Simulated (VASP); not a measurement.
Input of a VASP 6.6.1 run:

POSCAR

```
IrCl2
1.0
    3.6420213044      0.0000000000      0.0000000000
   -1.8210106522      3.1540829707      0.0000000000
    0.0000000000      0.0000000000      5.5263449348
Ir Cl
1 2
Direct
    0.0000000000      0.0000000000      0.0000000000
    0.3333333333      0.6666666667      0.2266419771
    0.6666666667      0.3333333333      0.7733580229
```

INCAR.step1

```
PREC = Accurate
ENCUT = 550
ISMEAR = -1
SIGMA = 0.1
LREAL = False
LASPH = True
NELM = 120
NBANDS = 18
GGA = PE
ALGO = Normal
EDIFF = 1E-5
LWAVE = True
LCHARG = False
GGA_COMPAT = False
```

The input INCAR.step2:

```
PREC = Accurate
ENCUT = 550
EDIFF = 1E-6
ISMEAR = -1
SIGMA = 0.1
LREAL = False
LASPH = True
NELM = 120
ALGO = Normal
ISIF = 2
LWAVE = False
LCHARG = False
METAGGA = R2SCAN
LMIXTAU = True
NBANDS = 18
ISTART = 1
GGA_COMPAT = False
```

Contents of KPOINTS:

```
Automatic mesh
0
Gamma
  10 10 5
```

Potentials or basis: VASP PAW PBE potentials, release 64 (Ir, Cl).

The run is started by

```bash
$ cat potpaw_PBE.64/Ir/POTCAR potpaw_PBE.64/Cl/POTCAR > POTCAR
$ cp INCAR.step1 INCAR
$ mpirun -np 1 vasp_std > vasp.out
$ cp INCAR.step2 INCAR
$ mpirun -np 1 vasp_std > vasp.out
```

Task: What does it give for the pressure?

Result: 0.5 GPa.

Task: What does it give for the largest force?

Result: 0.062 eV/Å.

Task: Estimate the band gap on the k mesh.

Result: Zero (an odd number of electrons rules out a gap without spin polarisation).

Forces in eV/Å, atoms in the order of the input:
```
Ir   0.000  0.000  0.000
Cl   0.000  0.000  0.062
Cl   0.000  0.000 -0.062
```

Caveat: the PAW data sets were made with another functional, which shifts forces and pressure a little; spin-orbit coupling is left out, which moves the levels of the heavy elements; an odd number of electrons without spin polarisation forces a metal; a magnetic or distorted state may lie lower.

The r2SCAN single point behind this (3 atoms in its input) needed 4.2 min (wall time) on one MPI rank of Intel Xeon 8481C. The host was shared with other jobs, which can slow a run.
